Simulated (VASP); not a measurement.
# Hf3N4 (I-43d) in VASP: relaxation of the atoms with PBEsol

Aim: the relaxation of the atoms of Hf3N4 with PBEsol.

All numbers are computed with VASP 6.6.1; they aren't measurements. Logs are shortened: lines on timing, memory, paths and dates and some standing lists are left out, and cuts for length are marked.

## Step 1: The cell of the first run

Symmetry: I-43d, No. 220, cubic system. The conventional cell has a = 6.445 Å, b = 6.445 Å, c = 6.445 Å, α = 90.00°, β = 90.00°, γ = 90.00°. Within 3.1 Å of Hf (site symmetry -4) lie 8 N at 2.16 to 2.30 Å and 8 Hf at 3.01 Å. N (site symmetry 3) has 6 Hf at 2.16 to 2.30 Å and 5 N at 2.47 to 2.79 Å within 2.9 Å.

## Step 2: Relaxation of the atoms, PBEsol (9.56 Å³/atom)

File INCAR:

```
  PREC = Accurate
  ENCUT = 520
  EDIFF = 1E-7
  ISMEAR = 0
  SIGMA = 0.02
  LREAL = False
  LASPH = True
  NELM = 120
  ALGO = Normal
  ISIF = 2
  LWAVE = False
  LCHARG = False
  GGA = PS
  IBRION = 2
  NSW = 50
  EDIFFG = -0.01
  GGA_COMPAT = False
  NELMIN = 4
  KPAR = 4
```

File KPOINTS:

```
regular mesh
0
Gamma
  6 6 6
```

File POSCAR:

```
Hf3N4
1.0
   -3.2225925324      3.2225925324      3.2225925324
    3.2225925324     -3.2225925324      3.2225925324
    3.2225925324      3.2225925324     -3.2225925324
Hf N
6 8
Direct
    0.2500000000      0.6250000000      0.3750000000
    0.3750000000      0.2500000000      0.6250000000
    0.7500000000      0.8750000000      0.1250000000
    0.1250000000      0.7500000000      0.8750000000
    0.6250000000      0.3750000000      0.2500000000
    0.8750000000      0.1250000000      0.7500000000
    0.1465321123      0.1465321123      0.1465321123
    0.8534678877      0.5000000000      0.0000000000
    0.5000000000      0.0000000000      0.3534678877
    0.0000000000      0.8534678877      0.5000000000
    0.3534678877      0.5000000000      0.0000000000
    0.6465321123      0.6465321123      0.6465321123
    0.0000000000      0.3534678877      0.5000000000
    0.5000000000      0.0000000000      0.8534678877
```

Potentials or basis: VASP PAW PBE potentials, release 64 (Hf_pv, N).

The run is started by

```
> cat potpaw_PBE.64/Hf_pv/POTCAR potpaw_PBE.64/N/POTCAR > POTCAR
> mpirun -np 4 vasp_std > vasp.out
```

OUTCAR:

```text
PREC = Accurate
   ENCUT = 520
   EDIFF = 1E-7
   ISMEAR = 0
   LREAL = False
   LASPH = True
   NELM = 120
   ISIF = 2
   GGA = PS
   IBRION = 2
   NSW = 50
   EDIFFG = -0.01
   NELMIN = 4

 ion  position               nearest neighbor table
   1  0.250  0.625  0.375-   8 2.16   9 2.16  12 2.16  13 2.16  11 2.30   7 2.30  10 2.30  14 2.30
                             6 3.01   5 3.01   6 3.01   5 3.01   4 3.01   4 3.01   2 3.01   2 3.01
   2  0.375  0.250  0.625-   9 2.16  10 2.16  11 2.16  12 2.16   7 2.30   8 2.30  13 2.30  14 2.30
                             6 3.01   5 3.01   5 3.01   6 3.01   1 3.01   1 3.01   3 3.01   3 3.01
   3  0.750  0.875  0.125-  10 2.16  11 2.16  14 2.16   7 2.16   9 2.30  12 2.30  13 2.30   8 2.30
                             6 3.01   6 3.01   5 3.01   5 3.01   4 3.01   2 3.01   2 3.01   4 3.01
   4  0.125  0.750  0.875-   7 2.16   8 2.16  13 2.16  14 2.16  11 2.30  12 2.30   9 2.30  10 2.30
                             5 3.01   6 3.01   6 3.01   5 3.01   3 3.01   1 3.01   3 3.01   1 3.01
   5  0.625  0.375  0.250-  11 2.16  12 2.16  13 2.16  14 2.16   8 2.30   9 2.30   7 2.30  10 2.30
                             2 3.01   3 3.01   1 3.01   4 3.01   1 3.01   2 3.01   3 3.01   4 3.01
   6  0.875  0.125  0.750-   7 2.16   8 2.16   9 2.16  10 2.16  12 2.30  13 2.30  14 2.30  11 2.30
                             3 3.01   4 3.01   4 3.01   1 3.01   2 3.01   3 3.01   2 3.01   1 3.01
   7  0.147  0.147  0.147-   4 2.16   6 2.16   3 2.16   2 2.30   5 2.30   1 2.30
   8  0.853  0.500  0.000-   1 2.16   4 2.16   6 2.16   2 2.30   5 2.30   3 2.30
   9  0.500  0.000  0.353-   1 2.16   2 2.16   6 2.16   4 2.30   5 2.30   3 2.30
  10  0.000  0.853  0.500-   2 2.16   3 2.16   6 2.16   4 2.30   1 2.30   5 2.30
  11  0.353  0.500  0.000-   2 2.16   3 2.16   5 2.16   4 2.30   1 2.30   6 2.30
  12  0.647  0.647  0.647-   1 2.16   5 2.16   2 2.16   4 2.30   3 2.30   6 2.30
  13  0.000  0.353  0.500-   1 2.16   4 2.16   5 2.16   2 2.30   3 2.30   6 2.30
  14  0.500  0.000  0.853-   3 2.16   4 2.16   5 2.16   2 2.30   1 2.30   6 2.30

  LATTYP: Found a body centered cubic cell.
 ALAT       =     6.4451850648

  Lattice vectors:

 A1 = (  -3.2225925324,   3.2225925324,   3.2225925324)
 A2 = (   3.2225925324,  -3.2225925324,   3.2225925324)
 A3 = (   3.2225925324,   3.2225925324,  -3.2225925324)

Analysis of symmetry for initial positions (statically):
=====================================================================
 Subroutine PRICEL returns:
 Original cell was already a primitive cell.

 Routine SETGRP: Setting up the symmetry group for a
 body centered cubic supercell.

 Subroutine GETGRP returns: Found 24 space group operations
 (whereof  3 operations were pure point group operations)
 out of a pool of 48 trial point group operations.

The static configuration has the point symmetry C_3 .
 The point group associated with its full space group is T_d .

Analysis of symmetry for dynamics (positions and initial velocities):
=====================================================================
 Subroutine PRICEL returns:
 Original cell was already a primitive cell.

 Routine SETGRP: Setting up the symmetry group for a
 body centered cubic supercell.

 Subroutine GETGRP returns: Found 24 space group operations
 (whereof  3 operations were pure point group operations)
 out of a pool of 48 trial point group operations.

The dynamic configuration has the point symmetry C_3 .
 The point group associated with its full space group is T_d .

 Subroutine INISYM returns: Found 24 space group operations
 (whereof  3 operations are pure point group operations),
 and found     1 'primitive' translations

----------------------------------------------------------------------------------------

                                     Primitive cell

  volume of cell :     133.8678

  direct lattice vectors                    reciprocal lattice vectors
    -3.222592532  3.222592532  3.222592532     0.000000000  0.155154583  0.155154583
     3.222592532 -3.222592532  3.222592532     0.155154583  0.000000000  0.155154583
     3.222592532  3.222592532 -3.222592532     0.155154583  0.155154583  0.000000000

  length of vectors
     5.581693998  5.581693998  5.581693998     0.219421715  0.219421715  0.219421715

  position of ions in fractional coordinates (direct lattice)
     0.250000000  0.625000000  0.375000000
     0.375000000  0.250000000  0.625000000
     0.750000000  0.875000000  0.125000000
     0.125000000  0.750000000  0.875000000
     0.625000000  0.375000000  0.250000000
     0.875000000  0.125000000  0.750000000
     0.146532112  0.146532112  0.146532112
     0.853467888  0.500000000  0.000000000
     0.500000000  0.000000000  0.353467888
     0.000000000  0.853467888  0.500000000
     0.353467888  0.500000000  0.000000000
     0.646532112  0.646532112  0.646532112
     0.000000000  0.353467888  0.500000000
     0.500000000  0.000000000  0.853467888

  ion indices of the primitive-cell ions
   primitive index   ion index
                 1           1
                 2           2
                 3           3
                 4           4
                 5           5
                 6           6
                 7           7
                 8           8
                 9           9
                10          10
                11          11
                12          12
                13          13
                14          14

----------------------------------------------------------------------------------------

 KPOINTS: regular mesh

Automatic generation of k-mesh.
 Grid dimensions read from file:
 generate k-points for:    6    6    6

 Generating k-lattice:

  Cartesian coordinates                     Fractional coordinates (reciprocal lattice)
     0.000000000  0.025859097  0.025859097     0.166666667  0.000000000  0.000000000
     0.025859097  0.000000000  0.025859097     0.000000000  0.166666667  0.000000000
     0.025859097  0.025859097  0.000000000     0.000000000  0.000000000  0.166666667

  Length of vectors
     0.036570286  0.036570286  0.036570286

  Shift w.r.t. Gamma in fractional coordinates (k-lattice)
     0.000000000  0.000000000  0.000000000

 Subroutine IBZKPT returns following result:
 ===========================================

 Found     16 irreducible k-points:

 Following reciprocal coordinates:
            Coordinates               Weight
  0.000000  0.000000  0.000000      1.000000
  0.166667  0.000000  0.000000     12.000000
  0.333333  0.000000  0.000000     12.000000
  0.500000  0.000000  0.000000      6.000000
  0.166667  0.166667  0.000000     24.000000
  0.333333  0.166667  0.000000     48.000000
[... 8 lines left out ...]
  0.500000  0.500000  0.333333     12.000000
  0.500000  0.500000  0.500000      1.000000
   k-points           NKPTS =     16   k-points in BZ     NKDIM =     16   number of bands    NBANDS=     60
   number of dos      NEDOS =    301   number of ions     NIONS =     14
   total plane-waves  NPLWV =  74088
   dimension x,y,z NGX =    42 NGY =   42 NGZ =   42
   dimension x,y,z NGXF=    84 NGYF=   84 NGZF=   84
   ions per type =               6   8
   NGX,Y,Z   is equivalent  to a cutoff of  12.51, 12.51, 12.51 a.u.
   NGXF,Y,Z  is equivalent  to a cutoff of  25.02, 25.02, 25.02 a.u.
 SYSTEM =  unknown system
   PREC   = accura    normal or accurate (medium, high low for compatibility)
   ISTART =      0    job   : 0-new  1-cont  2-samecut
   ICHARG =      2    charge: 1-file 2-atom 10-const
   ISPIN  =      1    spin polarized calculation?
   LNONCOLLINEAR =      F non collinear calculations
   LSORBIT =      F    spin-orbit coupling
   LASPH  =      T    aspherical Exc in radial PAW
   ENCUT  =  520.0 eV  38.22 Ry    6.18 a.u.  10.38 10.38 10.38*2*pi/ulx,y,z
   NELM   =    120;   NELMIN=  4; NELMDL= -5     # of ELM steps
   EDIFF  = 0.1E-06   stopping-criterion for ELM
   LREAL  =      F    real-space projection
   EDIFFG = -.1E-01   stopping-criterion for IOM
   NSW    =     50    number of steps for IOM
   IBRION =      2    ionic relax: 0-MD 1-quasi-New 2-CG
   NFREE  =      1    steps in history (QN), initial steepest desc. (CG)
   ISIF   =      2    stress and relaxation
   ISYM   =      2    0-nonsym 1-usesym 2-fastsym
   POTIM  = 0.5000    time-step for ionic-motion
   TEBEG  =    0.0;   TEEND  =   0.0 temperature during run
   PSTRESS=    0.0 pullay stress
   NELECT =     100.0000    total number of electrons
   NUPDOWN=      -1.0000    fix difference up-down
   EMIN   =  10.00;   EMAX   =-10.00  energy-range for DOS
   EFERMI =   0.00;   METHOD = LEGACY
   ISMEAR =     0;   SIGMA  =   0.02  broadening in eV -4-tet -1-fermi 0-gaus
   EFERMI_NEDOS =   21; number of points for ismear=-14 and -15
   IALGO  =     38    algorithm
   IMIX   =      4    mixing-type and parameters
     AMIX     =   0.40;   BMIX     =  1.00
     AMIX_MAG =   1.60;   BMIX_MAG =  1.00
  volume/ion in A,a.u.               =       9.56        64.53
  Fermi-wavevector in a.u.,A,eV,Ry     =   1.485421  2.807038 30.020906  2.206474
  Thomas-Fermi vector in A             =   2.598834
   LORBIT       =      0    0 simple, 1 ext, 2 COOP (PROOUT), +10 PAW based schemes
   GGA     = PS    functional components
   LHFCALC =     F    Hartree Fock is set to
   AEXX    =    0.0000 exact exchange contribution
   IVDW    =     0    specifies the selected vdW correction
   LEPSILON=     F    determine dielectric tensor
   LRPA    =     F    only Hartree local field effects (RPA)
 conjugate gradient relaxation of ions
 non-spin polarized calculation
 Gauss-broadening in eV      SIGMA  =   0.02
  energy-cutoff  :      520.00
  volume of cell :      133.87
 maximum number of plane-waves:      3624
 NGX is ok and might be reduce to    42

--------------------------------------- Ionic step        1  -------------------------------------------

 number of electron     100.0000006 magnetization

 Free energy of the ion-electron system (eV)
  ---------------------------------------------------
  ext. energy  EPLUGINS =         0.00000000
  ---------------------------------------------------
  free energy    TOTEN  =      -155.78973523 eV

  energy without entropy =     -155.78973523  energy(sigma->0) =     -155.78973523

------------------------ aborting loop because EDIFF is reached ----------------------------------------

  FORCE on cell =-STRESS in cart. coord.  units (eV):
  Direction    XX          YY          ZZ          XY          YZ          ZX
  --------------------------------------------------------------------------------------
  -------------------------------------------------------------------------------------
  Total       24.0342695     24.0342695     24.0342695      0.0000000      0.0000000      0.0000000
  in kB      287.6506292    287.6506292    287.6506292      0.0000000      0.0000000      0.0000000
  external PRESSURE =     287.6506292 kB  Pullay stress =       0.0000000 kB
[... 81 lines left out ...]
  energy  without entropy=     -155.7944420472  energy(sigma->0) =     -155.79444205

--------------------------------------- Ionic step        3  -------------------------------------------

 number of electron     100.0000004 magnetization

 Free energy of the ion-electron system (eV)
  ---------------------------------------------------
  ext. energy  EPLUGINS =         0.00000000
  ---------------------------------------------------
  free energy    TOTEN  =      -155.79579158 eV

  energy without entropy =     -155.79579158  energy(sigma->0) =     -155.79579158

 E-fermi :   7.6410     XC(G=0): -13.5953

 val. band max:        7.4671258179   @ k =   0.1667   0.0000   0.0000
 cond. band min:       8.6172082474   @ k =   0.0000   0.0000   0.0000
 fundamental gap:      1.1500824295
 Fermi energy:         7.6409679964

 k-point     1 :       0.0000    0.0000    0.0000
  band No.  band energies     occupation
      1     -22.8450      2.00000
      2     -22.8450      2.00000
      3     -22.8450      2.00000
      4     -22.7205      2.00000
      5     -22.7205      2.00000
      6     -22.7205      2.00000
[... 1038 lines left out ...]
  FREE ENERGIE OF THE ION-ELECTRON SYSTEM (eV)
  ---------------------------------------------------
  free  energy   TOTEN  =      -155.7957915811 eV

  energy  without entropy=     -155.7957915811  energy(sigma->0) =     -155.79579158

 reached required accuracy - stopping structural energy minimisation
```

Wall time 94 s (4 MPI ranks of Oxide Virtual Turin-like, shared host); peak memory 0.29 GiB.

Results:

| Item | Value |
| --- | --- |
| Free energy | -155.7958 eV |
| Energy gained by relaxing | 0.4 meV/atom |
| Ionic steps | 3 |
| Pressure after relaxing | 28.2 GPa |
| Band gap on the k mesh | 1.15 eV (least direct gap 1.21 eV) |

Step by step:
```tsv
step	energy change (eV)	largest force (eV/Å)	pressure (GPa)
1	0.0000	0.1286	28.77
2	-0.0047	0.0611	28.48
3	-0.0061	0.0009	28.24
```

Final structure:
```
CELL_PARAMETERS angstrom
-3.22259 3.22259 3.22259
3.22259 -3.22259 3.22259
3.22259 3.22259 -3.22259
ATOMIC_POSITIONS crystal
Hf 0.25000 0.62500 0.37500
Hf 0.37500 0.25000 0.62500
Hf 0.75000 0.87500 0.12500
Hf 0.12500 0.75000 0.87500
Hf 0.62500 0.37500 0.25000
Hf 0.87500 0.12500 0.75000
N 0.14865 0.14865 0.14865
N 0.85135 0.50000 0.00000
N 0.50000 0.00000 0.35135
N 0.00000 0.85135 0.50000
N 0.35135 0.50000 0.00000
N 0.64865 0.64865 0.64865
N 0.00000 0.35135 0.50000
N 0.50000 0.00000 0.85135
```

Levels at points of the mesh, in eV from the valence-band top:
| k point | band 46 | band 47 | band 48 | band 49 | band 50 | band 51 | band 52 | band 53 | band 54 | band 55 |
| --- | --- | --- | --- | --- | --- | --- | --- | --- | --- | --- |
| (0.00, 0.00, 0.00) | -1.36 | -1.36 | -0.06 | -0.06 | -0.06 | 1.15 | 1.15 | 2.03 | 2.03 | 2.03 |
| (0.50, 0.00, 0.00) | -1.86 | -1.76 | -1.76 | -0.56 | -0.56 | 2.67 | 2.67 | 3.17 | 3.17 | 4.03 |
| (0.50, 0.50, 0.50) | -1.84 | -0.23 | -0.23 | -0.23 | -0.23 | 4.04 | 4.04 | 4.04 | 4.04 | 4.04 |

Caveat: the PAW data sets were made with another functional, which shifts forces and pressure a little; spin-orbit coupling is left out, which moves the levels of the heavy elements. A k mesh can miss the band edges.
